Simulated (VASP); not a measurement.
# Sn (Fd-3m) in VASP: further runs

The runs below take Sn through electric field gradients, with PBE.

Program: VASP 6.6.1. These are calculated values, not measurements. Logs are shortened: lines on timing, memory, paths and dates and some standing lists are left out, and cuts for length are marked.

## 1. The cell of the first run

Symmetry: Fd-3m, No. 227, cubic system. The conventional cell has a = 6.521 Å, b = 6.521 Å, c = 6.521 Å, α = 90.00°, β = 90.00°, γ = 90.00°. Sn (site symmetry -43m) has 4 Sn at 2.82 Å within 3.7 Å.

## 2. Electric field gradients, PBE (volume scaled by 0.9405)

INCAR reads:

```
  PREC = Accurate
  ENCUT = 520
  EDIFF = 1E-8
  ISMEAR = -1
  SIGMA = 0.05
  LREAL = F
  LASPH = T
  NELM = 60
  ALGO = Normal
  ISIF = 2
  LWAVE = F
  LCHARG = F
  GGA = PE
  LEFG = T
  NBANDS = 21
```

KPOINTS reads:

```
regular mesh
0
Gamma
  9 9 9
```

POSCAR reads:

```
Sn
1.0
    0.0000000000      3.2604978867      3.2604978867
    3.2604978867      0.0000000000      3.2604978867
    3.2604978867      3.2604978867      0.0000000000
Sn
2
Direct
    0.0000000000      0.0000000000      0.0000000000
    0.2500000000      0.2500000000      0.2500000000
```

Potentials or basis: VASP PAW PBE potentials, release 64 (Sn_d).

Launch:

```console
> cat potpaw_PBE.64/Sn_d/POTCAR > POTCAR
> mpirun -np 1 vasp_std > vasp.out
```

OUTCAR:

```text
PREC = Accurate
   ENCUT = 520
   EDIFF = 1E-8
   ISMEAR = -1
   LREAL = F
   LASPH = T
   NELM = 60
   ISIF = 2
   GGA = PE

 ion  position               nearest neighbor table
   1  0.000  0.000  0.000-   2 2.82   2 2.82   2 2.82   2 2.82
   2  0.250  0.250  0.250-   1 2.82   1 2.82   1 2.82   1 2.82

  LATTYP: Found a face centered cubic cell.
 ALAT       =     6.5209957734

  Lattice vectors:

 A1 = (   0.0000000000,   3.2604978867,   3.2604978867)
 A2 = (   3.2604978867,   0.0000000000,   3.2604978867)
 A3 = (   3.2604978867,   3.2604978867,   0.0000000000)

Analysis of symmetry for initial positions (statically):
=====================================================================
 Subroutine PRICEL returns:
 Original cell was already a primitive cell.

 Routine SETGRP: Setting up the symmetry group for a
 face centered cubic supercell.

 Subroutine GETGRP returns: Found 48 space group operations
 (whereof 24 operations were pure point group operations)
 out of a pool of 48 trial point group operations.

The static configuration has the point symmetry T_d .
 The point group associated with its full space group is O_h .

Analysis of symmetry for dynamics (positions and initial velocities):
=====================================================================
 Subroutine PRICEL returns:
 Original cell was already a primitive cell.

 Routine SETGRP: Setting up the symmetry group for a
 face centered cubic supercell.

 Subroutine GETGRP returns: Found 48 space group operations
 (whereof 24 operations were pure point group operations)
 out of a pool of 48 trial point group operations.

The dynamic configuration has the point symmetry T_d .
 The point group associated with its full space group is O_h .

 Subroutine INISYM returns: Found 48 space group operations
 (whereof 24 operations are pure point group operations),
 and found     1 'primitive' translations

----------------------------------------------------------------------------------------

                                     Primitive cell

  volume of cell :      69.3237

  direct lattice vectors                    reciprocal lattice vectors
     0.000000000  3.260497887  3.260497887    -0.153350812  0.153350812  0.153350812
     3.260497887  0.000000000  3.260497887     0.153350812 -0.153350812  0.153350812
     3.260497887  3.260497887  0.000000000     0.153350812  0.153350812 -0.153350812

  length of vectors
     4.611040331  4.611040331  4.611040331     0.265611399  0.265611399  0.265611399

  position of ions in fractional coordinates (direct lattice)
     0.000000000  0.000000000  0.000000000
     0.250000000  0.250000000  0.250000000

  ion indices of the primitive-cell ions
   primitive index   ion index
                 1           1
                 2           2

----------------------------------------------------------------------------------------

 KPOINTS: regular mesh

Automatic generation of k-mesh.
 Grid dimensions read from file:
 generate k-points for:    9    9    9

 Generating k-lattice:

  Cartesian coordinates                     Fractional coordinates (reciprocal lattice)
    -0.017038979  0.017038979  0.017038979     0.111111111  0.000000000  0.000000000
     0.017038979 -0.017038979  0.017038979     0.000000000  0.111111111  0.000000000
     0.017038979  0.017038979 -0.017038979     0.000000000  0.000000000  0.111111111

  Length of vectors
     0.029512378  0.029512378  0.029512378

  Shift w.r.t. Gamma in fractional coordinates (k-lattice)
     0.000000000  0.000000000  0.000000000

 Subroutine IBZKPT returns following result:
 ===========================================

 Found     35 irreducible k-points:

 Following reciprocal coordinates:
            Coordinates               Weight
  0.000000  0.000000  0.000000      1.000000
  0.111111  0.000000  0.000000      8.000000
  0.222222  0.000000  0.000000      8.000000
  0.333333  0.000000  0.000000      8.000000
  0.444444  0.000000  0.000000      8.000000
  0.111111  0.111111  0.000000      6.000000
[... 16 lines left out ...]
 -0.333333  0.333333  0.000000     12.000000
  0.444444  0.444444  0.000000      6.000000
 [... further k-points ...]
   k-points           NKPTS =     35   k-points in BZ     NKDIM =     35   number of bands    NBANDS=     21
   number of dos      NEDOS =    301   number of ions     NIONS =      2
   total plane-waves  NPLWV =  46656
   dimension x,y,z NGX =    36 NGY =   36 NGZ =   36
   dimension x,y,z NGXF=    72 NGYF=   72 NGZF=   72
   ions per type =               2
   NGX,Y,Z   is equivalent  to a cutoff of  12.98, 12.98, 12.98 a.u.
   NGXF,Y,Z  is equivalent  to a cutoff of  25.96, 25.96, 25.96 a.u.
 SYSTEM =  unknown system
   PREC   = accura    normal or accurate (medium, high low for compatibility)
   ISTART =      0    job   : 0-new  1-cont  2-samecut
   ICHARG =      2    charge: 1-file 2-atom 10-const
   ISPIN  =      1    spin polarized calculation?
   LNONCOLLINEAR =      F non collinear calculations
   LSORBIT =      F    spin-orbit coupling
   LASPH  =      T    aspherical Exc in radial PAW
   ENCUT  =  520.0 eV  38.22 Ry    6.18 a.u.   8.57  8.57  8.57*2*pi/ulx,y,z
   NELM   =     60;   NELMIN=  2; NELMDL= -5     # of ELM steps
   EDIFF  = 0.1E-07   stopping-criterion for ELM
   LREAL  =      F    real-space projection
   EDIFFG = 0.1E-06   stopping-criterion for IOM
   NSW    =      0    number of steps for IOM
   IBRION =     -1    ionic relax: 0-MD 1-quasi-New 2-CG
   NFREE  =      0    steps in history (QN), initial steepest desc. (CG)
   ISIF   =      2    stress and relaxation
   ISYM   =      2    0-nonsym 1-usesym 2-fastsym
   POTIM  = 0.5000    time-step for ionic-motion
   TEBEG  =    0.0;   TEEND  =   0.0 temperature during run
   PSTRESS=    0.0 pullay stress
   NELECT =      28.0000    total number of electrons
   NUPDOWN=      -1.0000    fix difference up-down
   EMIN   =  10.00;   EMAX   =-10.00  energy-range for DOS
   EFERMI =   0.00;   METHOD = LEGACY
   ISMEAR =    -1;   SIGMA  =   0.05  broadening in eV -4-tet -1-fermi 0-gaus
   EFERMI_NEDOS =   21; number of points for ismear=-14 and -15
   IALGO  =     38    algorithm
   IMIX   =      4    mixing-type and parameters
     AMIX     =   0.40;   BMIX     =  1.00
     AMIX_MAG =   1.60;   BMIX_MAG =  1.00
  volume/ion in A,a.u.               =      34.66       233.91
  Fermi-wavevector in a.u.,A,eV,Ry     =   1.210134  2.286822 19.924714  1.464425
  Thomas-Fermi vector in A             =   2.345690
   LORBIT       =      0    0 simple, 1 ext, 2 COOP (PROOUT), +10 PAW based schemes
   GGA     = PE    functional components
   LHFCALC =     F    Hartree Fock is set to
   AEXX    =    0.0000 exact exchange contribution
   IVDW    =     0    specifies the selected vdW correction
   LEPSILON=     F    determine dielectric tensor
   LRPA    =     F    only Hartree local field effects (RPA)
 non-spin polarized calculation
  energy-cutoff  :      520.00
  volume of cell :       69.32
 maximum number of plane-waves:      1893
   NGX = 17   NGY = 17   NGZ = 17

 number of electron      27.9999991 magnetization

 Free energy of the ion-electron system (eV)
  ---------------------------------------------------
  ext. energy  EPLUGINS =         0.00000000
  ---------------------------------------------------
  free energy    TOTEN  =        -7.65701528 eV

  energy without entropy =       -7.65496209  energy(sigma->0) =       -7.65598869

 E-fermi :   5.4615     XC(G=0):  -8.8118

 val. band max:        5.3471813903   @ k =   0.1111   0.0000   0.0000
 cond. band min:       5.4742413690   @ k =   0.4444   0.0000   0.0000
 fundamental gap:      0.1270599787
 Fermi energy:         5.4614959095

 k-point     1 :       0.0000    0.0000    0.0000
  band No.  band energies     occupation
      1     -16.1663      2.00000
      2     -16.1663      2.00000
      3     -16.1663      2.00000
      4     -16.1086      2.00000
      5     -16.1086      2.00000
      6     -15.8114      2.00000
[... 13 lines left out ...]
     20      13.4157      0.00000
     21      13.4157      0.00000

 k-point     2 :       0.1111    0.0000    0.0000
  band No.  band energies     occupation
      1     -16.1749      2.00000
      2     -16.1749      2.00000
      3     -16.1634      2.00000
      4     -16.0967      2.00000
      5     -16.0967      2.00000
      6     -15.8303      2.00000
[... 13 lines left out ...]
     20      12.6465      0.00000
     21      12.6465      0.00000
[... 487 lines left out ...]
      5     -15.9819      2.00000
      6     -15.9611      2.00000
[... 13 lines left out ...]
     20      12.8352      0.00000
     21      16.1049      0.00000

 k-point    24 :       0.4444    0.4444    0.0000
  band No.  band energies     occupation
      1     -16.2145      2.00000
      2     -16.2145      2.00000
      3     -16.1119      2.00000
      4     -16.0551      2.00000
      5     -15.9809      2.00000
      6     -15.9280      2.00000
[... 13 lines left out ...]
     20      15.2966      0.00000
     21      15.6191      0.00000

 [... further k-points ...]
[... 5 lines left out ...]
  --------------------------------------------------------------------------------------
  -------------------------------------------------------------------------------------
  Total        1.0734122      1.0734122      1.0734122     -0.0000000      0.0000000     -0.0000000
  in kB       24.8082061     24.8082061     24.8082061     -0.0000000      0.0000000     -0.0000000
  external PRESSURE =      24.8082061 kB  Pullay stress =       0.0000000 kB

 VOLUME and BASIS-vectors are now :
 -----------------------------------------------------------------------------
  energy-cutoff  :      520.00
  volume of cell :       69.32
      direct lattice vectors                 reciprocal lattice vectors
     0.000000000  3.260497887  3.260497887    -0.153350812  0.153350812  0.153350812
     3.260497887  0.000000000  3.260497887     0.153350812 -0.153350812  0.153350812
     3.260497887  3.260497887  0.000000000     0.153350812  0.153350812 -0.153350812

 POSITION                                       TOTAL-FORCE (eV/Angst)
 -----------------------------------------------------------------------------------
      0.00000      0.00000      0.00000         0.000000      0.000000      0.000000
      1.63025      1.63025      1.63025        -0.000000     -0.000000     -0.000000
 -----------------------------------------------------------------------------------
    total drift:                                0.000000      0.000000      0.000000

  FREE ENERGIE OF THE ION-ELECTRON SYSTEM (eV)
  ---------------------------------------------------
  free  energy   TOTEN  =        -7.6570152809 eV

  energy  without entropy=       -7.6549620927  energy(sigma->0) =       -7.65598869

 Electric field gradients (V/A^2)
---------------------------------------------------------------------
 ion       V_xx      V_yy      V_zz      V_xy      V_xz      V_yz
---------------------------------------------------------------------
   1      -0.000    -0.000    -0.000     0.001     0.001     0.001
   2      -0.000     0.000    -0.000     0.001     0.001     0.001
---------------------------------------------------------------------

 Electric field gradients after diagonalization (V/A^2)
 (convention: |V_zz| > |V_xx| > |V_yy|)
----------------------------------------------------------------------
 ion       V_xx      V_yy      V_zz     asymmetry (V_yy - V_xx)/ V_zz
----------------------------------------------------------------------
   1      -0.001    -0.001     0.002       0.000
   2      -0.001    -0.001     0.002       0.000
----------------------------------------------------------------------

           NMR quadrupolar parameters

 Cq : quadrupolar parameter    Cq=e*Q*V_zz/h
 eta: asymmetry parameters     (V_yy - V_xx)/ V_zz
 Q  : nuclear electric quadrupole moment in mb (millibarn)
----------------------------------------------------------------------
 ion       Cq(MHz)       eta       Q (mb)
----------------------------------------------------------------------
   1       0.000       0.000       1.000
   2       0.000       0.000       1.000
----------------------------------------------------------------------
```

Wall time 27 s (1 thread of Intel Xeon 6975P-C (Granite Rapids), shared host); peak memory 0.22 GiB.

Results:

```
Free energy            : -7.6570 eV
Pressure               : 2.5 GPa
Band gap on the k mesh : zero (band 14 reaches 5.58 eV, above the bottom of band 15 at 5.47 eV)
```

Caveat: without QUAD_EFG the Cq values of the log hold for a quadrupole moment of 1 mb, not for the nuclei; spin-orbit coupling is left out, which moves the levels of the heavy elements.

(Continued in part 2 of 4.)
